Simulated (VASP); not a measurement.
# GeSb4Te7 (P-3m1) in VASP: notebook, part 2 of 3

VASP 6.6.1. The steps go on from the part before.

### Step 3. Single point, PBE (biaxial strain in the a-b plane: -2.0 %, then relaxed in part)

File INCAR:

```
PREC = Accurate ; ENCUT = 520
EDIFF = 1E-7 ; ISMEAR = 0
SIGMA = 0.02 ; LREAL = False
LASPH = True ; NELM = 60
ALGO = Normal ; ISIF = 2
LWAVE = False ; LCHARG = False
GGA = PE ; NBANDS = 50
```

File KPOINTS:

```
regular mesh
0
Gamma
  12 12 2
```

File POSCAR:

```
GeSb4Te7
1.0
    4.2339927260      0.0000000000      0.0000000000
   -2.1169963630      3.6667452602      0.0000000000
    0.0000000000      0.0000000000     25.2577529839
Ge Sb Te
1 4 7
Direct
    0.0000000000      0.0000000000      0.5000000000
    0.6666666667      0.3333333333      0.9194909064
    0.3333333333      0.6666666667      0.3504651712
    0.3333333333      0.6666666667      0.0805090936
    0.6666666667      0.3333333333      0.6495348288
    0.3333333333      0.6666666667      0.8505098002
    0.6666666667      0.3333333333      0.1494901998
    0.0000000000      0.0000000000      0.7182597554
    0.6666666667      0.3333333333      0.4318353765
    0.3333333333      0.6666666667      0.5681646235
    0.0000000000      0.0000000000      0.0000000000
    0.0000000000      0.0000000000      0.2817402446
```

Potentials or basis: VASP PAW PBE potentials, release 64 (Ge_d, Sb, Te).

Launch:

```sh
$ cat potpaw_PBE.64/Ge_d/POTCAR potpaw_PBE.64/Sb/POTCAR potpaw_PBE.64/Te/POTCAR > POTCAR
$ mpirun -np 1 vasp_std > vasp.out
```

OUTCAR:

```text
PREC = Accurate
   ENCUT = 520
   EDIFF = 1E-7
   ISMEAR = 0
   LREAL = False
   LASPH = True
   NELM = 60
   ISIF = 2
   GGA = PE

 ion  position               nearest neighbor table
   1  0.000  0.000  0.500-   9 2.99  10 2.99   9 2.99  10 2.99   9 2.99  10 2.99
   2  0.667  0.333  0.919-   6 3.00   6 3.00   6 3.00  11 3.18  11 3.18  11 3.18
   3  0.333  0.667  0.350-  12 3.00  12 3.00  12 3.00   9 3.19   9 3.19   9 3.19
   4  0.333  0.667  0.081-   7 3.00   7 3.00   7 3.00  11 3.18  11 3.18  11 3.18
   5  0.667  0.333  0.650-   8 3.00   8 3.00   8 3.00  10 3.19  10 3.19  10 3.19
   6  0.333  0.667  0.851-   2 3.00   2 3.00   2 3.00
   7  0.667  0.333  0.149-   4 3.00   4 3.00   4 3.00
   8  0.000  0.000  0.718-   5 3.00   5 3.00   5 3.00
   9  0.667  0.333  0.432-   1 2.99   1 2.99   1 2.99   3 3.19   3 3.19   3 3.19
  10  0.333  0.667  0.568-   1 2.99   1 2.99   1 2.99   5 3.19   5 3.19   5 3.19
  11  0.000  0.000  0.000-   2 3.18   4 3.18   2 3.18   4 3.18   2 3.18   4 3.18
  12  0.000  0.000  0.282-   3 3.00   3 3.00   3 3.00

  LATTYP: Found a hexagonal cell.
 ALAT       =     4.2339927260
[... 1480 lines left out ...]
     50       9.1537      0.00000

 [... further k-points ...]

------------------------ aborting loop because EDIFF is reached ----------------------------------------

  FORCE on cell =-STRESS in cart. coord.  units (eV):
  Direction    XX          YY          ZZ          XY          YZ          ZX
  --------------------------------------------------------------------------------------
  -------------------------------------------------------------------------------------
  Total        3.4995907      3.4995907      0.0228615     -0.0000000      0.0000000      0.0000000
  in kB       14.2988883     14.2988883      0.0934093     -0.0000000      0.0000000      0.0000000
  external PRESSURE =       9.5637286 kB  Pullay stress =       0.0000000 kB

 VOLUME and BASIS-vectors are now :
 -----------------------------------------------------------------------------
  energy-cutoff  :      520.00
  volume of cell :      392.13
      direct lattice vectors                 reciprocal lattice vectors
     4.233992726  0.000000000  0.000000000     0.236183684  0.136360714  0.000000000
    -2.116996363  3.666745260  0.000000000     0.000000000  0.272721427  0.000000000
     0.000000000  0.000000000 25.257752984     0.000000000  0.000000000  0.039591804

 POSITION                                       TOTAL-FORCE (eV/Angst)
 -----------------------------------------------------------------------------------
      0.00000      0.00000     12.62888         0.000000      0.000000      0.000000
      2.11700      1.22225     23.22427         0.000000     -0.000000      0.026775
     -0.00000      2.44450      8.85196        -0.000000      0.000000      0.026194
     -0.00000      2.44450      2.03348         0.000000      0.000000     -0.026775
      2.11700      1.22225     16.40579         0.000000     -0.000000     -0.026194
     -0.00000      2.44450     21.48197        -0.000000      0.000000     -0.017033
      2.11700      1.22225      3.77579         0.000000     -0.000000      0.017033
      0.00000      0.00000     18.14163        -0.000000     -0.000000      0.017314
      2.11700      1.22225     10.90719         0.000000      0.000000     -0.011215
     -0.00000      2.44450     14.35056        -0.000000      0.000000      0.011215
      0.00000      0.00000      0.00000         0.000000      0.000000      0.000000
      0.00000      0.00000      7.11613         0.000000      0.000000     -0.017314
 -----------------------------------------------------------------------------------
    total drift:                                0.000000      0.000000      0.000000

  FREE ENERGIE OF THE ION-ELECTRON SYSTEM (eV)
  ---------------------------------------------------
  free  energy   TOTEN  =       -44.4707225048 eV

  energy  without entropy=      -44.4707225048  energy(sigma->0) =      -44.47072250
```

OSZICAR:

```text
N       E                     dE             d eps       ncg     rms          rms(c)
DAV:   1     0.563440084688E+03    0.56344E+03   -0.27266E+04  4018   0.152E+03
DAV:   2     0.429008671987E+02   -0.52054E+03   -0.49734E+03  4176   0.314E+02
DAV:   3    -0.392678180045E+02   -0.82169E+02   -0.78401E+02  4574   0.121E+02
DAV:   4    -0.445832885975E+02   -0.53155E+01   -0.51827E+01  4562   0.334E+01
DAV:   5    -0.448036845102E+02   -0.22040E+00   -0.21930E+00  5528   0.685E+00    0.124E+01
DAV:   6    -0.444520671882E+02    0.35162E+00   -0.61893E-01  5320   0.343E+00    0.840E+00
DAV:   7    -0.445749238359E+02   -0.12286E+00   -0.88796E-01  4810   0.431E+00    0.202E+00
DAV:   8    -0.444847031474E+02    0.90221E-01   -0.43989E-01  5104   0.371E+00    0.112E+00
DAV:   9    -0.444695397761E+02    0.15163E-01   -0.65202E-02  4624   0.131E+00    0.762E-01
DAV:  10    -0.444704335813E+02   -0.89381E-03   -0.30138E-02  4478   0.535E-01    0.418E-01
DAV:  11    -0.444705967706E+02   -0.16319E-03   -0.18191E-03  5352   0.230E-01    0.150E-01
DAV:  12    -0.444707175763E+02   -0.12081E-03   -0.11213E-03  4826   0.146E-01    0.652E-02
DAV:  13    -0.444707229794E+02   -0.54031E-05   -0.15687E-04  4528   0.478E-02    0.376E-02
DAV:  14    -0.444707203725E+02    0.26068E-05   -0.20890E-05  5132   0.272E-02    0.144E-02
DAV:  15    -0.444707225801E+02   -0.22076E-05   -0.19085E-05  4350   0.171E-02    0.577E-03
DAV:  16    -0.444707227058E+02   -0.12567E-06   -0.11532E-06  5068   0.411E-03    0.342E-03
DAV:  17    -0.444707225932E+02    0.11255E-06   -0.25598E-07  3818   0.221E-03    0.111E-03
DAV:  18    -0.444707225048E+02    0.88450E-07   -0.11066E-07  2588   0.140E-03
   1 F= -.44470723E+02 E0= -.44470723E+02  d E =-.603922E-21
```

It took 16 min on 1 thread of Intel Xeon Platinum 8488C (Sapphire Rapids), shared host; peak memory 0.89 GiB.

What came out:

* Free energy: -44.4707 eV
* Pressure: 1.0 GPa
* Largest force: 0.027 eV/Å
* Band gap on the k mesh: 0.50 eV

Forces on the atoms (eV/Å):
```
Ge   0.000  0.000  0.000
Sb   0.000  0.000  0.027
Sb   0.000  0.000  0.026
Sb   0.000  0.000 -0.027
Sb   0.000  0.000 -0.026
Te   0.000  0.000 -0.017
Te   0.000  0.000  0.017
Te   0.000  0.000  0.017
Te   0.000  0.000 -0.011
Te   0.000  0.000  0.011
Te   0.000  0.000  0.000
Te   0.000  0.000 -0.017
```

Levels at points of the mesh, in eV from the valence-band top:
| k point | band 34 | band 35 | band 36 | band 37 | band 38 | band 39 | band 40 | band 41 | band 42 | band 43 |
| --- | --- | --- | --- | --- | --- | --- | --- | --- | --- | --- |
| (0.00, 0.00, 0.00) | -1.04 | -0.98 | -0.98 | -0.24 | -0.11 | 0.58 | 0.66 | 0.70 | 0.70 | 0.78 |
| (0.50, 0.00, 0.00) | -1.66 | -1.31 | -1.27 | -1.09 | -0.93 | 0.79 | 0.79 | 1.09 | 1.14 | 1.17 |
| (0.00, 0.00, 0.50) | -0.97 | -0.97 | -0.77 | -0.40 | 0.00 | 0.50 | 0.67 | 0.67 | 0.72 | 0.83 |
| (0.50, 0.00, 0.50) | -1.68 | -1.38 | -1.22 | -1.21 | -0.71 | 0.54 | 0.65 | 1.05 | 1.08 | 1.46 |

Caveat: the cell differs from its parent crystal (biaxial strain in the a-b plane: -2.0 %, then relaxed in part); spin-orbit coupling is left out, which moves the levels of the heavy elements; this functional lacks dispersion, which binds layers or chains, so the pressure and a relaxed spacing across them are unreliable. A k mesh can miss the band edges.

### Step 4. Relaxation of shape and atoms at fixed volume, PBE (32.10 Å³/atom)

This run uses another cell than the first one, of 32.10 Å³/atom.

File INCAR:

```
ALGO = Normal
EDIFF = 1E-7
EDIFFG = -0.01
ENCUT = 500
GGA = PE
GGA_COMPAT = False
IBRION = 2
ISIF = 4
ISMEAR = 0
KPAR = 4
LASPH = True
LCHARG = False
LREAL = False
LWAVE = False
NELM = 120
NELMIN = 4
NSW = 50
PREC = Accurate
SIGMA = 0.02
```

File KPOINTS:

```
k-points
0
Gamma
  12 12 2
```

File POSCAR:

```
GeSb4Te7
1.0
    4.2767573250      0.0000000000      0.0000000000
   -2.1383786625      3.7037804893      0.0000000000
    0.0000000000      0.0000000000     24.3215596376
Ge Sb Te
1 4 7
Direct
    0.0000000000      0.0000000000      0.5000000000
    0.6666666667      0.3333333333      0.9187155971
    0.3333333333      0.6666666667      0.3488175099
    0.3333333333      0.6666666667      0.0812844029
    0.6666666667      0.3333333333      0.6511824901
    0.3333333333      0.6666666667      0.8491992814
    0.6666666667      0.3333333333      0.1508007186
    0.0000000000      0.0000000000      0.7204257128
    0.6666666667      0.3333333333      0.4310324046
    0.3333333333      0.6666666667      0.5689675954
    0.0000000000      0.0000000000      0.0000000000
    0.0000000000      0.0000000000      0.2795742872
```

Potentials or basis: VASP PAW PBE potentials, release 64 (Ge_d, Sb, Te).

Launch:

```sh
$ cat potpaw_PBE.64/Ge_d/POTCAR potpaw_PBE.64/Sb/POTCAR potpaw_PBE.64/Te/POTCAR > POTCAR
$ mpirun -np 4 vasp_std > vasp.out
```

OUTCAR:

```text
EDIFF = 1E-7
   EDIFFG = -0.01
   ENCUT = 500
   GGA = PE
   IBRION = 2
   ISIF = 4
   ISMEAR = 0
   LASPH = True
   LREAL = False
   NELM = 120
   NELMIN = 4
   NSW = 50
   PREC = Accurate

 ion  position               nearest neighbor table
   1  0.000  0.000  0.500-   9 2.99  10 2.99   9 2.99  10 2.99   9 2.99  10 2.99
   2  0.667  0.333  0.919-   6 2.99   6 2.99   6 2.99  11 3.16  11 3.16  11 3.16
   3  0.333  0.667  0.349-  12 2.99  12 2.99  12 2.99   9 3.18   9 3.18   9 3.18
   4  0.333  0.667  0.081-   7 2.99   7 2.99   7 2.99  11 3.16  11 3.16  11 3.16
   5  0.667  0.333  0.651-   8 2.99   8 2.99   8 2.99  10 3.18  10 3.18  10 3.18
   6  0.333  0.667  0.849-   2 2.99   2 2.99   2 2.99
   7  0.667  0.333  0.151-   4 2.99   4 2.99   4 2.99
   8  0.000  0.000  0.720-   5 2.99   5 2.99   5 2.99
   9  0.667  0.333  0.431-   1 2.99   1 2.99   1 2.99   3 3.18   3 3.18   3 3.18
  10  0.333  0.667  0.569-   1 2.99   1 2.99   1 2.99   5 3.18   5 3.18   5 3.18
  11  0.000  0.000  0.000-   2 3.16   4 3.16   2 3.16   4 3.16   2 3.16   4 3.16
  12  0.000  0.000  0.280-   3 2.99   3 2.99   3 2.99
[... 450 lines left out ...]

 val. band max:        6.1971762180   @ k =   0.0000   0.0000   0.5000
 cond. band min:       6.4018901978   @ k =   0.0000   0.0000   0.5000
 fundamental gap:      0.2047139797
 Fermi energy:         6.3018127375

 k-point     1 :       0.0000    0.0000    0.0000
  band No.  band energies     occupation
      1     -18.7126      2.00000
      2     -18.7126      2.00000
      3     -18.7088      2.00000
      4     -18.7065      2.00000
      5     -18.7065      2.00000
      6      -6.8931      2.00000
[... 1141 lines left out ...]
     44       7.8296      0.00000
     45       8.0718      0.00000

 [... further k-points ...]

------------------------ aborting loop because EDIFF is reached ----------------------------------------

  FORCE on cell =-STRESS in cart. coord.  units (eV):
  Direction    XX          YY          ZZ          XY          YZ          ZX
  --------------------------------------------------------------------------------------
  -------------------------------------------------------------------------------------
  Total        1.3583025      1.3583025      1.3482660      0.0000000      0.0000000      0.0000000
  in kB        5.6487952      5.6487952      5.6070560      0.0000000      0.0000000      0.0000000
  external PRESSURE =       5.6348821 kB  Pullay stress =       0.0000000 kB
[... 27 lines left out ...]
  FREE ENERGIE OF THE ION-ELECTRON SYSTEM (eV)
  ---------------------------------------------------
  free  energy   TOTEN  =       -44.5221946002 eV

  energy  without entropy=      -44.5221946002  energy(sigma->0) =      -44.52219460

 reached required accuracy - stopping structural energy minimisation
```

OSZICAR:

```text
N       E                     dE             d eps       ncg     rms          rms(c)
DAV:   1     0.590017602176E+03    0.59002E+03   -0.26949E+04  3555   0.165E+03
[... 197 lines left out ...]
       N       E                     dE             d eps       ncg     rms          rms(c)
DAV:   1    -0.445222010632E+02   -0.26858E-04   -0.28033E-03  3510   0.200E-01    0.386E-02
DAV:   2    -0.445221981062E+02    0.29570E-05   -0.18289E-04  4232   0.709E-02    0.206E-02
DAV:   3    -0.445221963912E+02    0.17149E-05   -0.19393E-05  4102   0.204E-02    0.129E-02
DAV:   4    -0.445221949765E+02    0.14147E-05   -0.26290E-06  4839   0.828E-03    0.763E-03
DAV:   5    -0.445221945492E+02    0.42734E-06   -0.15413E-06  5079   0.820E-03    0.220E-03
DAV:   6    -0.445221946002E+02   -0.50962E-07   -0.48244E-07  2958   0.402E-03
  18 F= -.44522195E+02 E0= -.44522195E+02  d E =-.390095E-04
```

CONTCAR:

```text
GeSb4Te7
   1.00000000000000
     4.3063633227061420   -0.0000000000000003    0.0000000000000000
    -2.1531816613530710    3.7294200354486540    0.0000000000000000
     0.0000000000000003    0.0000000000000002   23.9882905721408619
  Ge              Sb              Te
     1     4     7
Direct
     0.0000000000000000    0.0000000000000000    0.5000000000000000
     0.6666666667000030    0.3333333332999970    0.9171731333061921
     0.3333333332999970    0.6666666667000030    0.3460012746213540
     0.3333333332999970    0.6666666667000030    0.0828268666938080
     0.6666666667000030    0.3333333332999970    0.6539987253786460
     0.3333333332999970    0.6666666667000030    0.8456322849112572
     0.6666666667000030    0.3333333332999970    0.1543677150887428
     0.0000000000000000    0.0000000000000000    0.7252715693346243
     0.6666666667000030    0.3333333332999970    0.4297436731453737
     0.3333333332999970    0.6666666667000030    0.5702563268546266
     0.0000000000000000    0.0000000000000000    0.0000000000000000
     0.0000000000000000    0.0000000000000000    0.2747284306653756

  0.00000000E+00  0.00000000E+00  0.00000000E+00
  0.00000000E+00  0.00000000E+00  0.00000000E+00
  0.00000000E+00  0.00000000E+00  0.00000000E+00
  0.00000000E+00  0.00000000E+00  0.00000000E+00
  0.00000000E+00  0.00000000E+00  0.00000000E+00
  0.00000000E+00  0.00000000E+00  0.00000000E+00
  0.00000000E+00  0.00000000E+00  0.00000000E+00
  0.00000000E+00  0.00000000E+00  0.00000000E+00
  0.00000000E+00  0.00000000E+00  0.00000000E+00
  0.00000000E+00  0.00000000E+00  0.00000000E+00
  0.00000000E+00  0.00000000E+00  0.00000000E+00
  0.00000000E+00  0.00000000E+00  0.00000000E+00
```

Wall time 67 min (4 MPI ranks of Oxide Virtual Turin-like, shared host); peak memory 0.85 GiB.

What came out:

```yaml
Free_energy: -44.5222 eV
Energy_gained_by_relaxing: 3.1 meV/atom
Ionic_steps: 18
Pressure_after_relaxing: 0.6 GPa
Largest_force_after_relaxing: 0.003 eV/Å
Band_gap_on_the_k_mesh: 0.20 eV
```

Forces on the atoms (eV/Å):
```
Ge   0.000  0.000  0.000
Sb   0.000  0.000 -0.003
Sb   0.000  0.000  0.000
Sb   0.000  0.000  0.003
Sb   0.000  0.000  0.000
Te   0.000  0.000  0.003
Te   0.000  0.000 -0.003
Te   0.000  0.000 -0.001
Te   0.000  0.000 -0.002
Te   0.000  0.000  0.002
Te   0.000  0.000  0.000
Te   0.000  0.000  0.001
```

The path:
```tsv
step	energy change (eV)	largest force (eV/Å)	pressure (GPa)	volume (Å³)
1	0.0000	0.2458	1.51	385.26
2	-0.0102	0.1450	1.34	385.26
3	-0.0134	0.1164	1.17	385.26
4	-0.0172	0.1023	1.11	385.26
5	-0.0255	0.0787	0.94	385.26
6	-0.0286	0.1706	0.63	385.26
7	-0.0295	0.1334	0.73	385.26
8	-0.0342	0.0680	0.67	385.26
9	-0.0354	0.0471	0.62	385.26
10	-0.0354	0.0492	0.62	385.26
11	-0.0360	0.0439	0.58	385.26
12	-0.0360	0.0397	0.58	385.26
13	-0.0366	0.0237	0.58	385.26
14	-0.0370	0.0134	0.57	385.26
15	-0.0368	0.0268	0.56	385.26
16	-0.0371	0.0104	0.57	385.26
17	-0.0371	0.0128	0.56	385.26
18	-0.0371	0.0032	0.56	385.26
```

Final structure:
```
Ge Sb Te
1.0
     4.30636    0.00000    0.00000
    -2.15318    3.72942    0.00000
     0.00000    0.00000   23.98829
Ge Sb Te
1 4 7
Direct
  0.00000 0.00000 0.50000
  0.66667 0.33333 0.91717
  0.33333 0.66667 0.34600
  0.33333 0.66667 0.08283
  0.66667 0.33333 0.65400
  0.33333 0.66667 0.84563
  0.66667 0.33333 0.15437
  0.00000 0.00000 0.72527
  0.66667 0.33333 0.42974
  0.33333 0.66667 0.57026
  0.00000 0.00000 0.00000
  0.00000 0.00000 0.27473
```

Caveat: spin-orbit coupling is left out, which moves the levels of the heavy elements; this functional lacks dispersion, which binds layers or chains, so the pressure and a relaxed spacing across them are unreliable. A k mesh can miss the band edges.

### Step 5. Relaxation of shape and atoms at fixed volume, PBE (34.09 Å³/atom)

This run uses another cell than the first one, of 34.09 Å³/atom.

File INCAR:

```
ALGO = Normal ; EDIFF = 1E-7
EDIFFG = -0.01 ; ENCUT = 500
GGA = PE ; GGA_COMPAT = False
IBRION = 2 ; ISIF = 4
ISMEAR = 0 ; KPAR = 4
LASPH = True ; LCHARG = False
LREAL = False ; LWAVE = False
NELM = 120 ; NELMIN = 4
NSW = 50 ; PREC = Accurate
SIGMA = 0.02
```

KPOINTS is that of step 4.

Edit POSCAR of step 4 so:

```diff
@@ -2,5 +2,5 @@
 1.0
-    4.2767573250      0.0000000000      0.0000000000
-   -2.1383786625      3.7037804893      0.0000000000
-    0.0000000000      0.0000000000     24.3215596376
+    4.3631797471      0.0000000000      0.0000000000
+   -2.1815898736      3.7786245023      0.0000000000
+    0.0000000000      0.0000000000     24.8130366920
 Ge Sb Te
```

Launch:

```sh
$ cat potpaw_PBE.64/Ge_d/POTCAR potpaw_PBE.64/Sb/POTCAR potpaw_PBE.64/Te/POTCAR > POTCAR
$ mpirun -np 4 vasp_std > vasp.out
```

It took 80 min on 4 MPI ranks of Oxide Virtual Turin-like, shared host; peak memory 0.91 GiB.

It converged, with:

```
Free energy                  : -44.5280 eV
Energy gained by relaxing    : 3.1 meV/atom
Ionic steps                  : 17
Pressure after relaxing      : -0.3 GPa
Largest force after relaxing : 0.009 eV/Å
Band gap on the k mesh       : 0.53 eV
```

Forces in eV/Å, atoms in the order of the input:
```
Ge   0.000  0.000  0.000
Sb   0.000  0.000  0.009
Sb   0.000  0.000 -0.001
Sb   0.000  0.000 -0.009
Sb   0.000  0.000  0.001
Te   0.000  0.000 -0.004
Te   0.000  0.000  0.004
Te   0.000  0.000 -0.002
Te   0.000  0.000  0.001
Te   0.000  0.000 -0.001
Te   0.000  0.000  0.000
Te   0.000  0.000  0.002
```

The path:
| step | energy change (eV) | largest force (eV/Å) | pressure (GPa) | volume (Å³) |
| --- | --- | --- | --- | --- |
| 1 | 0.0000 | 0.1886 | -1.30 | 409.09 |
| 2 | -0.0061 | 0.1276 | -1.19 | 409.09 |
| 3 | -0.0096 | 0.0967 | -1.05 | 409.09 |
| 4 | -0.0097 | 0.1121 | -1.02 | 409.09 |
| 5 | -0.0135 | 0.0997 | -0.97 | 409.09 |
| 6 | -0.0221 | 0.0790 | -0.80 | 409.09 |
| 7 | -0.0251 | 0.1796 | -0.45 | 409.09 |
| 8 | -0.0263 | 0.1366 | -0.58 | 409.09 |
| 9 | -0.0317 | 0.0904 | -0.50 | 409.09 |
| 10 | -0.0342 | 0.0577 | -0.41 | 409.09 |
| 11 | -0.0343 | 0.0657 | -0.38 | 409.09 |
| 12 | -0.0354 | 0.0627 | -0.31 | 409.09 |
| 13 | -0.0354 | 0.0510 | -0.32 | 409.09 |
| 14 | -0.0366 | 0.0391 | -0.30 | 409.09 |
| 15 | -0.0375 | 0.0141 | -0.26 | 409.09 |
| 16 | -0.0375 | 0.0195 | -0.25 | 409.09 |
| 17 | -0.0377 | 0.0087 | -0.25 | 409.09 |

Final structure:
```yaml
crystal:
  lattice:
    - [4.32268, 0.00000, 0.00000]
    - [-2.16134, 3.74355, 0.00000]
    - [0.00000, 0.00000, 25.28016]
  atoms:
    - { symbol: Ge, position: [0.00000, 0.00000, 0.50000] }
    - { symbol: Sb, position: [0.66667, 0.33333, 0.92082] }
    - { symbol: Sb, position: [0.33333, 0.66667, 0.35266] }
    - { symbol: Sb, position: [0.33333, 0.66667, 0.07918] }
    - { symbol: Sb, position: [0.66667, 0.33333, 0.64734] }
    - { symbol: Te, position: [0.33333, 0.66667, 0.85328] }
    - { symbol: Te, position: [0.66667, 0.33333, 0.14672] }
    - { symbol: Te, position: [0.00000, 0.00000, 0.71464] }
    - { symbol: Te, position: [0.66667, 0.33333, 0.43267] }
    - { symbol: Te, position: [0.33333, 0.66667, 0.56733] }
    - { symbol: Te, position: [0.00000, 0.00000, 0.00000] }
    - { symbol: Te, position: [0.00000, 0.00000, 0.28536] }
```

Levels at points of the mesh, in eV from the valence-band top:
```csv
k point,band 36,band 37,band 38,band 39,band 40,band 41
"(0.00, 0.00, 0.00)",-0.84,-0.19,-0.07,0.58,0.69,0.85
"(0.50, 0.00, 0.00)",-1.01,-0.85,-0.67,1.00,1.00,1.40
"(0.00, 0.00, 0.50)",-0.70,-0.29,0.00,0.53,0.73,0.83
"(0.50, 0.00, 0.50)",-0.97,-0.88,-0.51,0.79,1.12,1.30
```

Caveat: spin-orbit coupling is left out, which moves the levels of the heavy elements; this functional lacks dispersion, which binds layers or chains, so the pressure and a relaxed spacing across them are unreliable. A k mesh can miss the band edges.

(Part 2 of 3 ends here.)

The gap in the log of VASP goes by the Fermi energy; the results here count the filled bands.